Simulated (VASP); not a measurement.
# BiB in VASP: notebook

BiB is run at these levels: HSE06, r2SCAN, PBE; tasks: single point.

Program: VASP 6.6.1. These are calculated values, not measurements. Logs are shortened: lines on timing, memory, paths and dates and some standing lists are left out, and cuts for length are marked.

### Step 1. The cell of the first run

It takes space group P6_3mc (No. 186, hexagonal). Conventional cell: a = 3.637 Å, b = 3.637 Å, c = 6.461 Å, α = 90.00°, β = 90.00°, γ = 120.00°. B (site symmetry 3m) has 4 Bi at 2.27 to 2.36 Å within 3.0 Å. Bi (site symmetry 3m) has 4 B at 2.27 to 2.36 Å within 3.0 Å.

### Step 2. Single point, HSE06 (epitaxial xy strain -5.9%)

The input, POSCAR:

```
BiB
1.0
    3.6371209351      0.0000000000      0.0000000000
   -1.8185604675      3.1498391264      0.0000000000
    0.0000000000      0.0000000000      6.4606040342
B Bi
2 2
Direct
    0.3333333333      0.6666666667      0.0051456707
    0.6666666667      0.3333333333      0.5051456707
    0.3333333333      0.6666666667      0.3698543293
    0.6666666667      0.3333333333      0.8698543293
```

The input, INCAR.step1:

```
SYSTEM = BiB
PREC = Accurate
ENCUT = 520
EDIFF = 1E-5
ISMEAR = 0
SIGMA = 0.01
LREAL = .FALSE.
LASPH = .TRUE.
NELM = 60
ALGO = Normal
ISIF = 2
LWAVE = .TRUE.
LCHARG = .FALSE.
GGA = PE
NBANDS = 26
KPAR = 4
```

The input, INCAR.step2:

```
SYSTEM = BiB
PREC = Accurate
ENCUT = 520
EDIFF = 1E-6
ISMEAR = 0
SIGMA = 0.01
LREAL = .FALSE.
LASPH = .TRUE.
NELM = 60
ALGO = Normal
ISIF = 2
LWAVE = .FALSE.
LCHARG = .FALSE.
GGA = PE
LHFCALC = .TRUE.
HFSCREEN = 0.2079
PRECFOCK = Normal
ISTART = 1
NBANDS = 26
KPAR = 4
```

The input, KPOINTS:

```
Automatic mesh
0
G
  6 6 4
  0 0 0
```

Potentials or basis: VASP PAW PBE potentials, release 64 (B, Bi_d).

Launch:

```
$ cat potpaw_PBE.64/B/POTCAR potpaw_PBE.64/Bi_d/POTCAR > POTCAR
$ cp INCAR.step1 INCAR
$ mpirun -np 4 vasp_std > vasp.out
$ cp INCAR.step2 INCAR
$ mpirun -np 4 vasp_std > vasp.out
```

OUTCAR:

```text
SYSTEM = BiB
   PREC = Accurate
   ENCUT = 520
   EDIFF = 1E-6
   ISMEAR = 0
   LREAL = .FALSE.
   LASPH = .TRUE.
   NELM = 60
   ISIF = 2
   GGA = PE
   LHFCALC = .TRUE.
   HFSCREEN = 0.2079
   PRECFOCK = Normal
   ISTART = 1

 ion  position               nearest neighbor table
   1  0.333  0.667  0.005-   4 2.27   4 2.27   4 2.27   3 2.36
   2  0.667  0.333  0.505-   3 2.27   3 2.27   3 2.27   4 2.36
   3  0.333  0.667  0.370-   2 2.27   2 2.27   2 2.27   1 2.36   4 3.85   4 3.85   4 3.85   4 3.85
                             4 3.85   4 3.85
   4  0.667  0.333  0.870-   1 2.27   1 2.27   1 2.27   2 2.36   3 3.85   3 3.85   3 3.85   3 3.85
                             3 3.85   3 3.85

  LATTYP: Found a hexagonal cell.
 ALAT       =     3.6371209351
 C/A-ratio  =     1.7762961830

  Lattice vectors:

 A1 = (   3.6371209351,   0.0000000000,   0.0000000000)
 A2 = (  -1.8185604675,   3.1498391264,   0.0000000000)
 A3 = (   0.0000000000,   0.0000000000,   6.4606040342)

Analysis of symmetry for initial positions (statically):
=====================================================================
 Subroutine PRICEL returns:
 Original cell was already a primitive cell.

 Routine SETGRP: Setting up the symmetry group for a
 hexagonal supercell.

 Subroutine GETGRP returns: Found 12 space group operations
 (whereof  6 operations were pure point group operations)
 out of a pool of 24 trial point group operations.

The static configuration has the point symmetry C_3v.
 The point group associated with its full space group is C_6v.

Analysis of symmetry for dynamics (positions and initial velocities):
=====================================================================
 Subroutine PRICEL returns:
 Original cell was already a primitive cell.

 Routine SETGRP: Setting up the symmetry group for a
 hexagonal supercell.

 Subroutine GETGRP returns: Found 12 space group operations
 (whereof  6 operations were pure point group operations)
 out of a pool of 24 trial point group operations.

The dynamic configuration has the point symmetry C_3v.
 The point group associated with its full space group is C_6v.

 Subroutine INISYM returns: Found 12 space group operations
 (whereof  6 operations are pure point group operations),
 and found     1 'primitive' translations

----------------------------------------------------------------------------------------
[... 100 lines left out ...]
   ISYM   =      3    0-nonsym 1-usesym 2-fastsym
   POTIM  = 0.5000    time-step for ionic-motion
   TEBEG  =    0.0;   TEEND  =   0.0 temperature during run
   PSTRESS=    0.0 pullay stress
   NELECT =      36.0000    total number of electrons
   NUPDOWN=      -1.0000    fix difference up-down
   EMIN   =  10.00;   EMAX   =-10.00  energy-range for DOS
   EFERMI =   0.00;   METHOD = LEGACY
   ISMEAR =     0;   SIGMA  =   0.01  broadening in eV -4-tet -1-fermi 0-gaus
   EFERMI_NEDOS =   21; number of points for ismear=-14 and -15
   IALGO  =     38    algorithm
   IMIX   =      1    mixing-type and parameters
     AMIX     =   0.40;   BMIX     =  1.00
     AMIX_MAG =   1.60;   BMIX_MAG =  1.00
  volume/ion in A,a.u.               =      18.50       124.87
  Fermi-wavevector in a.u.,A,eV,Ry     =   1.287466  2.432959 22.552607  1.657570
  Thomas-Fermi vector in A             =   2.419479
   LORBIT       =      0    0 simple, 1 ext, 2 COOP (PROOUT), +10 PAW based schemes
   GGA     = PE    functional components
   LHFCALC =     T    Hartree Fock is set to
   PRECFOCK=normal    Normal, Fast or Accurate (Low or Medium for compatibility)
   ENCUT4O =  -1.0   cutoff for four orbital integrals eV
   NKREDX  =     1    reduce k-point grid by
   NKREDY  =     1    reduce k-point grid by
   NKREDZ  =     1    reduce k-point grid by
   AEXX    =    0.2500 exact exchange contribution
   HFSCREEN=    0.2079 screening length (either q_TF or 0.3 A-1)
   HFSCREENC=   0.2079 screening length for correlation (either q_TF or 0.3 A-1)
   ENCUTFOCK=  -1.0 apply spherical cutoff to Coloumb kernel
   IVDW    =     0    specifies the selected vdW correction
   LEPSILON=     F    determine dielectric tensor
   LRPA    =     F    only Hartree local field effects (RPA)
 non-spin polarized calculation
 Gauss-broadening in eV      SIGMA  =   0.01
  energy-cutoff  :      520.00
  volume of cell :       74.01
 maximum number of plane-waves:      2008
 NGX is ok and might be reduce to    28

 number of electron      35.9999992 magnetization

 Free energy of the ion-electron system (eV)
  ---------------------------------------------------
  ext. energy  EPLUGINS =         0.00000000
  ---------------------------------------------------
  free energy    TOTEN  =       -20.43903355 eV

  energy without entropy =      -20.43903355  energy(sigma->0) =      -20.43903355

 E-fermi :   8.7313     XC(G=0):  -8.7382

 val. band max:        8.5978526099   @ k =   0.0000   0.0000   0.0000
 cond. band min:       9.3486493303   @ k =   0.3333   0.0000   0.2500
 fundamental gap:      0.7507967203
 Fermi energy:         8.7313099019

 k-point     1 :       0.0000    0.0000    0.0000
  band No.  band energies     occupation
      1     -17.0831      2.00000
      2     -17.0690      2.00000
      3     -17.0690      2.00000
      4     -17.0626      2.00000
      5     -17.0534      2.00000
      6     -17.0534      2.00000
[... 598 lines left out ...]
     25      17.6704      0.00000
     26      17.6706      0.00000

------------------------ aborting loop because EDIFF is reached ----------------------------------------

  FORCE on cell =-STRESS in cart. coord.  units (eV):
  Direction    XX          YY          ZZ          XY          YZ          ZX
  --------------------------------------------------------------------------------------
  -------------------------------------------------------------------------------------
  Total        6.9508371      6.9508371     -1.1216986      0.0000000     -0.0000000      0.0000000
  in kB      150.4625631    150.4625631    -24.2810523      0.0000000     -0.0000000      0.0000000
  external PRESSURE =      92.2146913 kB  Pullay stress =       0.0000000 kB

 VOLUME and BASIS-vectors are now :
 -----------------------------------------------------------------------------
  energy-cutoff  :      520.00
  volume of cell :       74.01
      direct lattice vectors                 reciprocal lattice vectors
     3.637120935  0.000000000  0.000000000     0.274942741  0.158738266  0.000000000
    -1.818560467  3.149839126  0.000000000     0.000000000  0.317476531  0.000000000
     0.000000000  0.000000000  6.460604034     0.000000000  0.000000000  0.154784289

 POSITION                                       TOTAL-FORCE (eV/Angst)
 -----------------------------------------------------------------------------------
     -0.00000      2.09989      0.03324         0.000000      0.000000     -0.050363
      1.81856      1.04995      3.26355         0.000000     -0.000000     -0.050363
     -0.00000      2.09989      2.38948        -0.000000      0.000000      0.050363
      1.81856      1.04995      5.61978         0.000000     -0.000000      0.050363
 -----------------------------------------------------------------------------------
    total drift:                                0.000000      0.000000      0.000139

  FREE ENERGIE OF THE ION-ELECTRON SYSTEM (eV)
  ---------------------------------------------------
  free  energy   TOTEN  =       -20.4390335496 eV

  energy  without entropy=      -20.4390335496  energy(sigma->0) =      -20.43903355
```

Wall time 89 min (4 MPI ranks of Intel Xeon Platinum 8259CL at 2.50GHz (Skylake/Cascade Lake), shared host); peak memory 0.35 GiB.

Results:

* Free energy: -20.4390 eV
* Pressure: 9.2 GPa
* Largest force: 0.050 eV/Å
* Band gap on the k mesh: 0.75 eV (least direct gap 0.82 eV)

Forces in eV/Å, atoms in the order of the input:
```
B    0.000  0.000 -0.050
B    0.000  0.000 -0.050
Bi   0.000  0.000  0.050
Bi   0.000  0.000  0.050
```

Caveat: the cell differs from its parent crystal (epitaxial xy strain -5.9%); the stress differs along the axes, from -2 to 15 GPa; the structure was generated, so it needn't be the stable form of BiB; the PAW data sets were made with another functional, which shifts forces and pressure a little; spin-orbit coupling is left out, which moves the levels of the heavy elements.

### Step 3. Single point, r2SCAN (epitaxial xy strain -5.9%)

POSCAR is that of step 2.

The input, INCAR.step1:

```
PREC = Accurate
ENCUT = 520
ISMEAR = 0
SIGMA = 0.01
LREAL = F
LASPH = T
NELM = 80
NBANDS = 26
GGA = PE
ALGO = Normal
EDIFF = 1E-4
LWAVE = T
LCHARG = F
```

The input, INCAR.step2:

```
PREC = Accurate
ENCUT = 520
EDIFF = 1E-6
ISMEAR = 0
SIGMA = 0.01
LREAL = F
LASPH = T
NELM = 80
ALGO = Normal
ISIF = 2
LWAVE = F
LCHARG = F
METAGGA = R2SCAN
LMIXTAU = T
NBANDS = 26
ISTART = 1
```

The input, KPOINTS:

```
regular mesh
0
Gamma
  12 12 4
```

Potentials or basis: VASP PAW PBE potentials, release 64 (B, Bi_d).

Launch:

```
$ cat potpaw_PBE.64/B/POTCAR potpaw_PBE.64/Bi_d/POTCAR > POTCAR
$ cp INCAR.step1 INCAR
$ mpirun -np 1 vasp_std > vasp.out
$ cp INCAR.step2 INCAR
$ mpirun -np 1 vasp_std > vasp.out
```

Run time: 3.4 min. Hardware: 1 thread of Intel Xeon Platinum 8488C (Sapphire Rapids), shared host; peak memory 0.25 GiB.

The run converged. Its results:

```
Free energy            : -128.1273 eV
Pressure               : 11.2 GPa
Largest force          : 0.007 eV/Å
Band gap on the k mesh : 0.29 eV
```

Forces on the atoms (eV/Å):
```
B    0.000  0.000 -0.007
B    0.000  0.000 -0.007
Bi   0.000  0.000  0.007
Bi   0.000  0.000  0.007
```

Stress tensor (GPa, compression positive):
```
16.91  0.00  0.00
 0.00 16.91  0.00
 0.00  0.00 -0.09
```

Levels at points of the mesh, in eV from the valence-band top:
| k point | band 15 | band 16 | band 17 | band 18 | band 19 | band 20 | band 21 | band 22 |
| --- | --- | --- | --- | --- | --- | --- | --- | --- |
| (0.00, 0.00, 0.00) | -1.76 | -1.04 | 0.00 | 0.00 | 0.29 | 1.37 | 3.01 | 3.01 |
| (0.50, 0.00, 0.00) | -6.26 | -4.07 | -4.06 | -2.19 | 1.03 | 1.72 | 2.88 | 4.25 |
| (0.00, 0.00, 0.50) | -1.05 | -1.05 | -1.05 | -1.05 | 1.91 | 1.91 | 4.19 | 4.19 |
| (0.50, 0.00, 0.50) | -3.97 | -3.97 | -3.28 | -3.28 | 0.42 | 0.42 | 2.43 | 2.43 |

Caveat: the cell differs from its parent crystal (epitaxial xy strain -5.9%); the stress differs along the axes, from -0 to 17 GPa; the structure was generated, so it needn't be the stable form of BiB; the PAW data sets were made with another functional, which shifts forces and pressure a little; spin-orbit coupling is left out, which moves the levels of the heavy elements.

### Step 4. Single point, PBE (shear xy strain -3.2%)

The input, INCAR:

```
SYSTEM = BiB
ALGO = Normal ; EDIFF = 1E-6
ENCUT = 520 ; GGA = PE
ISIF = 2 ; ISMEAR = -1
LASPH = .TRUE. ; LCHARG = .TRUE.
LELF = .TRUE. ; LREAL = .FALSE.
LVHAR = .TRUE. ; LWAVE = .FALSE.
NBANDS = 26 ; NELM = 60
PREC = Accurate ; SIGMA = 0.02
```

The input, KPOINTS:

```
k-points
0
G
  12 12 4
  0 0 0
```

The input, POSCAR:

```
BiB
1.0
    3.8655765066     -0.0610761088      0.0000000000
   -1.9856817151      3.3782255094      0.0000000000
    0.0000000000      0.0000000000      6.3754468436
B Bi
2 2
Direct
    0.3347263695      0.6665180039      0.0002326321
    0.6652736305      0.3334819961      0.5002326321
    0.3367571461      0.6670361859      0.3747673679
    0.6632428539      0.3329638141      0.8747673679
```

Potentials or basis: VASP PAW PBE potentials, release 64 (B, Bi_d).

Launch:

```
$ cat potpaw_PBE.64/B/POTCAR potpaw_PBE.64/Bi_d/POTCAR > POTCAR
$ mpirun -np 1 vasp_std > vasp.out
```

OUTCAR:

```text
SYSTEM = BiB
   EDIFF = 1E-6
   ENCUT = 520
   GGA = PE
   ISIF = 2
   ISMEAR = -1
   LASPH = .TRUE.
   LREAL = .FALSE.
   NELM = 60
   PREC = Accurate

 ion  position               nearest neighbor table
   1  0.335  0.667  0.000-   4 2.36   4 2.37   4 2.39   3 2.39
   2  0.665  0.333  0.500-   3 2.36   3 2.37   3 2.39   4 2.39
   3  0.337  0.667  0.375-   2 2.36   2 2.37   2 2.39   1 2.39   4 3.89   4 3.89   4 3.89   4 3.89
                             4 3.90   4 3.90
   4  0.663  0.333  0.875-   1 2.36   1 2.37   1 2.39   2 2.39   3 3.89   3 3.89   3 3.89   3 3.89
                             3 3.90   3 3.90

  LATTYP: Found a simple monoclinic cell.
 ALAT       =     3.8128053416
 B/A-ratio  =     1.6721144334
 C/A-ratio  =     1.0139670482
 COS(beta)  =    -0.4792418189

  Lattice vectors:

 A1 = (   1.8798947915,   3.3171494006,   0.0000000000)
 A2 = (   0.0000000000,   0.0000000000,  -6.3754468436)
 A3 = (  -3.8655765066,   0.0610761088,   0.0000000000)

Analysis of symmetry for initial positions (statically):
=====================================================================
 Subroutine PRICEL returns:
 Original cell was already a primitive cell.

[... 178 lines left out ...]
 cond. band min:       7.3793577086   @ k =   0.0000   0.0000   0.0000
 fundamental gap:      0.0582831965
 Fermi energy:         7.3502765985

 k-point     1 :       0.0000    0.0000    0.0000
  band No.  band energies     occupation
      1     -15.9718      2.00000
      2     -15.9696      2.00000
      3     -15.9622      2.00000
      4     -15.9548      2.00000
      5     -15.9514      2.00000
      6     -15.9439      2.00000
[... 685 lines left out ...]
     25      14.1048      0.00000
     26      14.3839      0.00000

 [... further k-points ...]

------------------------ aborting loop because EDIFF is reached ----------------------------------------

  FORCE on cell =-STRESS in cart. coord.  units (eV):
  Direction    XX          YY          ZZ          XY          YZ          ZX
  --------------------------------------------------------------------------------------
  -------------------------------------------------------------------------------------
  Total        0.6892363      0.7518977      0.5595573      1.0915899      0.0000000      0.0000000
  in kB       13.3880512     14.6052160     10.8691055     21.2035561      0.0000000      0.0000000
  external PRESSURE =      12.9541243 kB  Pullay stress =       0.0000000 kB

 VOLUME and BASIS-vectors are now :
 -----------------------------------------------------------------------------
  energy-cutoff  :      520.00
  volume of cell :       82.48
      direct lattice vectors                 reciprocal lattice vectors
     3.865576507 -0.061076109  0.000000000     0.261118649  0.153482509  0.000000000
    -1.985681715  3.378225509  0.000000000     0.004720854  0.298788258  0.000000000
     0.000000000  0.000000000  6.375446844     0.000000000  0.000000000  0.156851751

 POSITION                                       TOTAL-FORCE (eV/Angst)
 -----------------------------------------------------------------------------------
     -0.02958      2.23120      0.00148         0.012212      0.000736     -0.001377
      1.90948      1.08595      3.18921        -0.012212     -0.000736     -0.001377
     -0.02276      2.23283      2.38931         0.010732     -0.000116      0.001377
      1.90266      1.08432      5.57703        -0.010732      0.000116      0.001377
 -----------------------------------------------------------------------------------
    total drift:                               -0.000000     -0.000000      0.000323

  FREE ENERGIE OF THE ION-ELECTRON SYSTEM (eV)
  ---------------------------------------------------
  free  energy   TOTEN  =       -17.9360439922 eV

  energy  without entropy=      -17.9359746593  energy(sigma->0) =      -17.93600933
```

stdout:

```text
POSCAR found type information on POSCAR B Bi
 POSCAR found :  2 types and       4 ions
 scaLAPACK will be used
 LDA part: xc-table for (Slater+PW92), standard interpolation
 POSCAR, INCAR and KPOINTS ok, starting setup
 FFT: planning ... GRIDC
 FFT: planning ... GRID_SOFT
 FFT: planning ... GRID
 WAVECAR not read
 entering main loop
```

It took 5.3 min on 1 thread of Intel Xeon Platinum 8488C (Sapphire Rapids), shared host; peak memory 0.49 GiB.

What came out:

```
Free energy            : -17.9360 eV
Pressure               : 1.3 GPa
Largest force          : 0.012 eV/Å
Band gap on the k mesh : 0.06 eV
```

Forces in eV/Å, atoms in the order of the input:
```
B    0.012  0.001 -0.001
B   -0.012 -0.001 -0.001
Bi   0.011  0.000  0.001
Bi  -0.011  0.000  0.001
```

Levels at points of the mesh, in eV from the valence-band top:
| k point | band 14 | band 15 | band 16 | band 17 | band 18 | band 19 | band 20 | band 21 | band 22 | band 23 |
| --- | --- | --- | --- | --- | --- | --- | --- | --- | --- | --- |
| (0.00, 0.00, 0.00) | -1.90 | -1.64 | -0.28 | -0.17 | 0.00 | 0.06 | 0.27 | 2.43 | 2.59 | 2.90 |
| (0.50, 0.00, 0.00) | -6.75 | -5.15 | -3.77 | -3.16 | -1.94 | 0.32 | 1.38 | 3.06 | 3.90 | 4.76 |
| (0.00, 0.50, 0.00) | -6.76 | -5.17 | -3.59 | -3.20 | -1.77 | 0.55 | 1.59 | 3.11 | 4.03 | 4.73 |
| (0.50, 0.50, 0.00) | -6.77 | -5.20 | -3.41 | -3.24 | -1.59 | 0.79 | 1.78 | 3.17 | 4.18 | 4.68 |
| (0.00, 0.00, 0.50) | -4.89 | -1.20 | -1.20 | -0.96 | -0.96 | 0.68 | 0.68 | 3.54 | 3.54 | 3.71 |
| (0.50, 0.00, 0.50) | -7.81 | -3.01 | -3.01 | -2.89 | -2.89 | 0.42 | 0.42 | 2.23 | 2.23 | 6.05 |
| (0.00, 0.50, 0.50) | -7.84 | -2.92 | -2.92 | -2.82 | -2.82 | 0.56 | 0.56 | 2.27 | 2.27 | 6.11 |
| (0.50, 0.50, 0.50) | -7.87 | -2.93 | -2.93 | -2.65 | -2.65 | 0.68 | 0.68 | 2.34 | 2.34 | 6.23 |

Caveat: the cell differs from its parent crystal (shear xy strain -3.2%); the structure was generated, so it needn't be the stable form of BiB; spin-orbit coupling is left out, which moves the levels of the heavy elements. A k mesh can miss the band edges.

### Step 5. Summary

```csv
level,cell,k mesh,smearing,grid for exact exchange (PRECFOCK),share of exact exchange,screening parameter,gap on the mesh (eV),pressure (GPa),largest force (eV/Å)
HSE06,"a = 3.637, b = 3.637, c = 6.461 Å, angles 90.0, 90.0, 120.0°, 4 atoms, epitaxial xy strain -5.9%",6 × 6 × 4,gaussian 0.01 eV,Normal,0.25,0.2079 1/Å,0.75,9.2,0.05
r2SCAN,"a = 3.637, b = 3.637, c = 6.461 Å, angles 90.0, 90.0, 120.0°, 4 atoms, epitaxial xy strain -5.9%",12 × 12 × 4,gaussian 0.01 eV,-,-,-,0.29,11.2,0.01
PBE,"a = 3.866, b = 3.919, c = 6.375 Å, angles 90.0, 90.0, 121.4°, 4 atoms, shear xy strain -3.2%",12 × 12 × 4,fermi-dirac 0.02 eV,-,-,-,0.06,1.3,0.01
```

Alike in all rows: task single point; potentials or basis VASP PAW PBE potentials, release 64 (B, Bi_d); no spin polarisation; cutoff (eV) 520.

Caveats: the structure was generated, so it needn't be the stable form of BiB; spin-orbit coupling is left out, which moves the levels of the heavy elements; the PAW data sets were made with another functional, which shifts forces and pressure a little (at least some runs); the stress differs along the axes, from -2 to 15 GPa (at least some runs); the stress differs along the axes, from -0 to 17 GPa (at least some runs).

Total energies depend on the potentials used, so only differences within one code and one set of settings carry meaning.
